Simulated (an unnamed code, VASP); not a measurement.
## One calculation of MoS2, two programs

INCAR

```
PREC     = Accurate       # precision mode
ENCUT    = 520            # plane-wave cutoff, eV
EDIFF    = 1E-7           # SCF threshold, eV
ISMEAR   = 1              # smearing method
SIGMA    = 0.149          # smearing width, eV
LREAL    = False          # projectors in reciprocal space
LASPH    = True           # aspherical terms in the spheres
NELM     = 80             # most SCF steps
ALGO     = Normal         # electronic algorithm
ISIF     = 2              # what is computed and relaxed
LWAVE    = False          # write WAVECAR
LCHARG   = True           # write CHGCAR
GGA      = PS             # functional
LELF     = True           # ELF
LVHAR    = True         
NBANDS   = 35             # bands
```

KPOINTS

```
regular mesh
0
Gamma
  12 12 2
```

File POSCAR:

```
MoS2
1.0
    3.1416453610      0.0000000000      0.0000000000
   -1.5708226805      2.7207446923      0.0000000000
    0.0000000000      0.0000000000     12.6960000000
Mo S
2 4
Direct
    0.3333333333      0.6666666667      0.2500000000
    0.6666666667      0.3333333333      0.7500000000
    0.3333333333      0.6666666667      0.6259932117
    0.6666666667      0.3333333333      0.1259932117
    0.3333333333      0.6666666667      0.8740067883
    0.6666666667      0.3333333333      0.3740067883
```

Input for the unnamed code:

```yaml
crystal:
  lattice:
    - [3.141645361, 0.0, 0.0]
    - [-1.5708226805, 2.7207446923, 0.0]
    - [0.0, 0.0, 12.696]
  atoms:
    - { symbol: Mo, position: [0.3333333333, 0.6666666667, 0.25] }
    - { symbol: Mo, position: [0.6666666667, 0.3333333333, 0.75] }
    - { symbol: S, position: [0.3333333333, 0.6666666667, 0.6259932117] }
    - { symbol: S, position: [0.6666666667, 0.3333333333, 0.1259932117] }
    - { symbol: S, position: [0.3333333333, 0.6666666667, 0.8740067883] }
    - { symbol: S, position: [0.6666666667, 0.3333333333, 0.3740067883] }
basis:
  ecutwfc: 420
kpoints:
  mp_grid: { grid: [12, 12, 2] }
hamiltonian:
  xc: pbesol
scf:
  occupations: { method: cold, width: 0.2 }
output:
  forces: true
  stress: true
  eigenvalues: true
```

Alike in both runs: task single point; functional PBEsol; k mesh 12 × 12 × 2; no spin polarisation.

|  | VASP | unnamed code |
| --- | --- | --- |
| version | VASP 6.6.1 | unnamed code |
| potentials or method | VASP PAW PBE potentials, release 64 (Mo_sv, S) | scalar-relativistic, plane waves, PAW |
| plane-wave cutoff (eV) | 520 | 420 |
| occupations | methfessel-paxton of order 1, width 0.149 eV | cold, width 0.2 eV |
| valence electrons in the cell | 52 | 52 |

|  | VASP | unnamed code | unnamed code less VASP |
| --- | --- | --- | --- |
| gap on the k mesh at the Fermi level (eV) | 1.03 | 1.02 | -0.014 |
| least direct gap on the mesh (eV) | 1.77 | 1.77 | -0.005 |
| pressure (GPa) | -1.6 | -1.6 | +0.01 |
| traceless stress, the component that is largest in VASP (GPa) | -1.24 | -1.22 | +0.020 |
| rms of the force components (eV/Å) | 0.135 | 0.136 | +0.0007 |

VASP's potentials were made for PBE, not for PBEsol. Atom by atom the forces differ by 0.001 eV/Å (rms over components).

Cost of the runs:

- unnamed code: 2.8 s of wall time on 2 threads of an AMD EPYC 7R43 (Zen 3), started by `dft run input.yaml --threads 2 --pin off --max-ram 4096MiB --backend cpu --events-out ev --progress --plain --runs-dir out`.

Each run was timed once on a host shared with other jobs, which can slow it. A time includes anything else that the run computed. The unnamed code was a development build.
